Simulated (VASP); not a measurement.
# SrAl2O5 (P6/mmm) in VASP: single point with PBE

Aim: the single point of SrAl2O5 with PBE.

All numbers are computed with VASP 6.6.1; they aren't measurements. Logs are shortened: lines on timing, memory, paths and dates and some standing lists are left out, and cuts for length are marked.

### 1 The cell of the first run

It takes space group P6/mmm (No. 191, hexagonal). Conventional cell: a = 4.430 Å, b = 4.430 Å, c = 6.106 Å, α = 90.00°, β = 90.00°, γ = 120.00°. Within 3.8 Å of Sr (site symmetry 6/mmm) lie 14 O at 2.90 to 3.05 Å. Al (site symmetry -6m2) has 2 O at 1.70 Å within 2.3 Å. O (site symmetry 3m) has 1 Al at 1.70 Å within 2.3 Å. O (site symmetry 6/mmm) has 6 Al at 2.56 Å and 2 Sr at 3.05 Å and 12 O at 3.07 Å within 3.4 Å.

The cell was generated, and may not be a known phase.

### 2 Single point, PBE

Input file INCAR:

```
SYSTEM = SrAl2O5
PREC     = Accurate       ! precision mode
ENCUT    = 600            ! plane-wave cutoff, eV
EDIFF    = 1E-6           ! SCF threshold, eV
ISMEAR   = 0              ! smearing method
SIGMA    = 0.2            ! smearing width, eV
LREAL    = .FALSE.        ! projectors in reciprocal space
LASPH    = .TRUE.         ! aspherical terms in the spheres
NELM     = 120            ! most SCF steps
ALGO     = Normal         ! electronic algorithm
ISIF     = 2              ! what is computed and relaxed
LWAVE    = .FALSE.        ! write WAVECAR
LCHARG   = .FALSE.        ! write CHGCAR
GGA      = PE             ! functional
NBANDS   = 33             ! bands
GGA_COMPAT= .FALSE.
```

Input file KPOINTS:

```
regular mesh
0
G
  4 4 3
  0 0 0
```

Input file POSCAR:

```
SrAl2O5
1.0
    4.4303914813     -0.0000000027      0.0000000000
   -2.2151957383      3.8368315729      0.0000000000
    0.0000000000      0.0000000000      6.1058392537
Sr Al O
1 2 5
Direct
    0.0000000000      0.0000000000      0.5000000000
    0.3333333333      0.6666666667      0.0000000000
    0.6666666667      0.3333333333      0.0000000000
    0.3333333333      0.6666666667      0.7221922017
    0.6666666667      0.3333333333      0.7221922017
    0.6666666667      0.3333333333      0.2778077983
    0.3333333333      0.6666666667      0.2778077983
    0.0000000000      0.0000000000      0.0000000000
```

Potentials or basis: VASP PAW PBE potentials, release 64 (Sr_sv, Al, O).

Command:

```bash
$ cat potpaw_PBE.64/Sr_sv/POTCAR potpaw_PBE.64/Al/POTCAR potpaw_PBE.64/O/POTCAR > POTCAR
$ mpirun -np 1 vasp_std > vasp.out
```

OUTCAR:

```text
SYSTEM = SrAl2O5
   PREC = Accurate
   ENCUT = 600
   EDIFF = 1E-6
   ISMEAR = 0
   LREAL = .FALSE.
   LASPH = .TRUE.
   NELM = 120
   ISIF = 2
   GGA = PE

 ion  position               nearest neighbor table
   1  0.000  0.000  0.500-   4 2.90   5 2.90   6 2.90   7 2.90   5 2.90   6 2.90   4 2.90   7 2.90
                             5 2.90   6 2.90   4 2.90   7 2.90   8 3.05   8 3.05   2 3.98   2 3.98
   2  0.333  0.667  0.000-   4 1.70   7 1.70   8 2.56   3 2.56   3 2.56   8 2.56   8 2.56   3 2.56
                             1 3.98   1 3.98   1 3.98   1 3.98   1 3.98   1 3.98
   3  0.667  0.333  0.000-   5 1.70   6 1.70   8 2.56   2 2.56   2 2.56   8 2.56   8 2.56   2 2.56
                             1 3.98   1 3.98   1 3.98   1 3.98   1 3.98   1 3.98
   4  0.333  0.667  0.722-   2 1.70   1 2.90   1 2.90   1 2.90
   5  0.667  0.333  0.722-   3 1.70   1 2.90   1 2.90   1 2.90
   6  0.667  0.333  0.278-   3 1.70   1 2.90   1 2.90   1 2.90
   7  0.333  0.667  0.278-   2 1.70   1 2.90   1 2.90   1 2.90
   8  0.000  0.000  0.000-   2 2.56   3 2.56   3 2.56   2 2.56   3 2.56   2 2.56   1 3.05   1 3.05

  LATTYP: Found a hexagonal cell.
 ALAT       =     4.4303914813
 C/A-ratio  =     1.3781714956

  Lattice vectors:

 A1 = (   4.4303914813,  -0.0000000027,   0.0000000000)
 A2 = (  -2.2151957383,   3.8368315729,   0.0000000000)
 A3 = (   0.0000000000,   0.0000000000,   6.1058392537)

Analysis of symmetry for initial positions (statically):
=====================================================================
 Subroutine PRICEL returns:
 Original cell was already a primitive cell.

 Routine SETGRP: Setting up the symmetry group for a
 hexagonal supercell.

 Subroutine GETGRP returns: Found 24 space group operations
 (whereof 24 operations were pure point group operations)
 out of a pool of 24 trial point group operations.

The static configuration has the point symmetry D_6h.

Analysis of symmetry for dynamics (positions and initial velocities):
=====================================================================
 Subroutine PRICEL returns:
 Original cell was already a primitive cell.

 Routine SETGRP: Setting up the symmetry group for a
 hexagonal supercell.

 Subroutine GETGRP returns: Found 24 space group operations
 (whereof 24 operations were pure point group operations)
 out of a pool of 24 trial point group operations.

The dynamic configuration has the point symmetry D_6h.

 Subroutine INISYM returns: Found 24 space group operations
 (whereof 24 operations are pure point group operations),
 and found     1 'primitive' translations

----------------------------------------------------------------------------------------

                                     Primitive cell

  volume of cell :     103.7911

  direct lattice vectors                    reciprocal lattice vectors
     4.430391481 -0.000000003  0.000000000     0.225713688  0.130315858  0.000000000
    -2.215195738  3.836831573  0.000000000     0.000000000  0.260631717  0.000000000
     0.000000000  0.000000000  6.105839254     0.000000000  0.000000000  0.163777649

  length of vectors
     4.430391481  4.430391481  6.105839254     0.260631717  0.260631717  0.163777649

  position of ions in fractional coordinates (direct lattice)
     0.000000000  0.000000000  0.500000000
     0.333333333  0.666666667  0.000000000
     0.666666667  0.333333333  0.000000000
     0.333333333  0.666666667  0.722192202
     0.666666667  0.333333333  0.722192202
     0.666666667  0.333333333  0.277807798
     0.333333333  0.666666667  0.277807798
     0.000000000  0.000000000  0.000000000

  ion indices of the primitive-cell ions
   primitive index   ion index
                 1           1
                 2           2
                 3           3
                 4           4
                 5           5
                 6           6
                 7           7
                 8           8

----------------------------------------------------------------------------------------

 KPOINTS: regular mesh

Automatic generation of k-mesh.
 Grid dimensions read from file:
 generate k-points for:    4    4    3

 Generating k-lattice:

  Cartesian coordinates                     Fractional coordinates (reciprocal lattice)
     0.056428422  0.032578965  0.000000000     0.250000000 -0.000000000  0.000000000
     0.000000000  0.065157929  0.000000000     0.000000000  0.250000000  0.000000000
     0.000000000  0.000000000  0.054592550     0.000000000  0.000000000  0.333333333

  Length of vectors
     0.065157929  0.065157929  0.054592550

  Shift w.r.t. Gamma in fractional coordinates (k-lattice)
     0.000000000  0.000000000  0.000000000

 Subroutine IBZKPT returns following result:
 ===========================================

 Found      8 irreducible k-points:

 Following reciprocal coordinates:
            Coordinates               Weight
  0.000000  0.000000  0.000000      1.000000
  0.250000  0.000000  0.000000      6.000000
  0.500000  0.000000  0.000000      3.000000
  0.250000  0.250000  0.000000      6.000000
  0.000000  0.000000  0.333333      2.000000
  0.250000  0.000000  0.333333     12.000000
  0.500000  0.000000  0.333333      6.000000
  0.250000  0.250000  0.333333     12.000000
   k-points           NKPTS =      8   k-points in BZ     NKDIM =      8   number of bands    NBANDS=     33
   number of dos      NEDOS =    301   number of ions     NIONS =      8
   total plane-waves  NPLWV =  64800
   dimension x,y,z NGX =    36 NGY =   36 NGZ =   50
   dimension x,y,z NGXF=    72 NGYF=   72 NGZF=  100
   ions per type =               1   2   5
   NGX,Y,Z   is equivalent  to a cutoff of  13.51, 13.51, 13.61 a.u.
   NGXF,Y,Z  is equivalent  to a cutoff of  27.02, 27.02, 27.23 a.u.
 SYSTEM =  SrAl2O5
   PREC   = accura    normal or accurate (medium, high low for compatibility)
   ISTART =      0    job   : 0-new  1-cont  2-samecut
   ICHARG =      2    charge: 1-file 2-atom 10-const
   ISPIN  =      1    spin polarized calculation?
   LNONCOLLINEAR =      F non collinear calculations
   LSORBIT =      F    spin-orbit coupling
   LASPH  =      T    aspherical Exc in radial PAW
   ENCUT  =  600.0 eV  44.10 Ry    6.64 a.u.   8.85  8.85 12.19*2*pi/ulx,y,z
   NELM   =    120;   NELMIN=  2; NELMDL= -5     # of ELM steps
   EDIFF  = 0.1E-05   stopping-criterion for ELM
   LREAL  =      F    real-space projection
   EDIFFG = 0.1E-04   stopping-criterion for IOM
   NSW    =      0    number of steps for IOM
   IBRION =     -1    ionic relax: 0-MD 1-quasi-New 2-CG
   NFREE  =      0    steps in history (QN), initial steepest desc. (CG)
   ISIF   =      2    stress and relaxation
   ISYM   =      2    0-nonsym 1-usesym 2-fastsym
   POTIM  = 0.5000    time-step for ionic-motion
   TEBEG  =    0.0;   TEEND  =   0.0 temperature during run
   PSTRESS=    0.0 pullay stress
   NELECT =      46.0000    total number of electrons
   NUPDOWN=      -1.0000    fix difference up-down
   EMIN   =  10.00;   EMAX   =-10.00  energy-range for DOS
   EFERMI =   0.00;   METHOD = LEGACY
   ISMEAR =     0;   SIGMA  =   0.20  broadening in eV -4-tet -1-fermi 0-gaus
   EFERMI_NEDOS =   21; number of points for ismear=-14 and -15
   IALGO  =     38    algorithm
   IMIX   =      4    mixing-type and parameters
     AMIX     =   0.40;   BMIX     =  1.00
     AMIX_MAG =   1.60;   BMIX_MAG =  1.00
  volume/ion in A,a.u.               =      12.97        87.55
  Fermi-wavevector in a.u.,A,eV,Ry     =   1.248171  2.358701 21.196931  1.557930
  Thomas-Fermi vector in A             =   2.382270
   LORBIT       =      0    0 simple, 1 ext, 2 COOP (PROOUT), +10 PAW based schemes
   GGA     = PE    functional components
   LHFCALC =     F    Hartree Fock is set to
   AEXX    =    0.0000 exact exchange contribution
   IVDW    =     0    specifies the selected vdW correction
   LEPSILON=     F    determine dielectric tensor
   LRPA    =     F    only Hartree local field effects (RPA)
 non-spin polarized calculation
 Gauss-broadening in eV      SIGMA  =   0.20
  energy-cutoff  :      600.00
  volume of cell :      103.79
 maximum number of plane-waves:      3491
 NGX is ok and might be reduce to    36

 number of electron      45.9999992 magnetization

 Free energy of the ion-electron system (eV)
  ---------------------------------------------------
  ext. energy  EPLUGINS =         0.00000000
  ---------------------------------------------------
  free energy    TOTEN  =       -44.41495277 eV

  energy without entropy =      -44.23004851  energy(sigma->0) =      -44.32250064

 E-fermi :   2.4449     XC(G=0): -10.1428

 val. band max:        2.4176796096   @ k =   0.0000   0.0000   0.3333
 cond. band min:       2.4549791091   @ k =   0.0000   0.0000   0.0000
 fundamental gap:      0.0372994996
 Fermi energy:         2.4449143500

 k-point     1 :       0.0000    0.0000    0.0000
  band No.  band energies     occupation
      1     -30.2148      2.00000
      2     -15.2804      2.00000
      3     -14.7543      2.00000
      4     -13.7361      2.00000
      5     -13.3792      2.00000
      6     -13.3120      2.00000
[... 25 lines left out ...]
     32      11.0416      0.00000
     33      11.3979      0.00000

 k-point     2 :       0.2500    0.0000    0.0000
  band No.  band energies     occupation
      1     -30.2108      2.00000
      2     -15.1312      2.00000
      3     -14.5665      2.00000
      4     -13.9515      2.00000
      5     -13.5564      2.00000
      6     -13.3649      2.00000
[... 25 lines left out ...]
     32      11.2906      0.00000
     33      11.7710      0.00000
[... 178 lines left out ...]
     32      11.3394      0.00000
     33      11.6264      0.00000

 k-point     8 :       0.2500    0.2500    0.3333
  band No.  band energies     occupation
      1     -30.2068      2.00000
      2     -14.7289      2.00000
      3     -14.4393      2.00000
      4     -14.1982      2.00000
      5     -13.9595      2.00000
      6     -13.4587      2.00000
[... 25 lines left out ...]
     32      11.2944      0.00000
     33      11.8103      0.00000

------------------------ aborting loop because EDIFF is reached ----------------------------------------

  FORCE on cell =-STRESS in cart. coord.  units (eV):
  Direction    XX          YY          ZZ          XY          YZ          ZX
  --------------------------------------------------------------------------------------
  -------------------------------------------------------------------------------------
  Total       -0.3762602     -0.3762602      0.4597402     -0.0000000     -0.0000000     -0.0000000
  in kB       -5.8081612     -5.8081612      7.0968055     -0.0000000     -0.0000000     -0.0000000
  external PRESSURE =      -1.5065056 kB  Pullay stress =       0.0000000 kB

 VOLUME and BASIS-vectors are now :
 -----------------------------------------------------------------------------
  energy-cutoff  :      600.00
  volume of cell :      103.79
      direct lattice vectors                 reciprocal lattice vectors
     4.430391481 -0.000000003  0.000000000     0.225713688  0.130315858  0.000000000
    -2.215195738  3.836831573  0.000000000     0.000000000  0.260631717  0.000000000
     0.000000000  0.000000000  6.105839254     0.000000000  0.000000000  0.163777649

 POSITION                                       TOTAL-FORCE (eV/Angst)
 -----------------------------------------------------------------------------------
      0.00000      0.00000      3.05292        -0.000000      0.000000     -0.000000
      0.00000      2.55789      0.00000        -0.000000      0.000000     -0.000000
      2.21520      1.27894      0.00000         0.000000     -0.000000     -0.000000
      0.00000      2.55789      4.40959         0.000000     -0.000000     -0.105119
      2.21520      1.27894      4.40959        -0.000000      0.000000     -0.105119
      2.21520      1.27894      1.69625         0.000000     -0.000000      0.105119
      0.00000      2.55789      1.69625        -0.000000      0.000000      0.105119
      0.00000      0.00000      0.00000        -0.000000      0.000000     -0.000000
 -----------------------------------------------------------------------------------
    total drift:                                0.000000     -0.000000      0.000000

  FREE ENERGIE OF THE ION-ELECTRON SYSTEM (eV)
  ---------------------------------------------------
  free  energy   TOTEN  =       -44.4149527738 eV

  energy  without entropy=      -44.2300485129  energy(sigma->0) =      -44.32250064
```

It took 47 s on 1 thread of Intel Xeon (Emerald Rapids), shared host; peak memory 0.25 GiB.

Results:

```yaml
Free_energy: -44.4150 eV
Pressure: -0.2 GPa
Largest_force: 0.105 eV/Å
Band_gap_on_the_k_mesh: zero (bands 23 and 24 overlap by 0.11 eV)
```

Forces in eV/Å, atoms in the order of the input:
```
Sr   0.000  0.000  0.000
Al   0.000  0.000  0.000
Al   0.000  0.000  0.000
O    0.000  0.000 -0.105
O    0.000  0.000 -0.105
O    0.000  0.000  0.105
O    0.000  0.000  0.105
O    0.000  0.000  0.000
```

Stress tensor (GPa, compression positive):
```
-0.58  0.00  0.00
 0.00 -0.58  0.00
 0.00  0.00  0.71
```

Caveat: the k points lie up to 0.41 Å⁻¹ apart.

The gap in the log of VASP goes by the Fermi energy; the results here count the filled bands.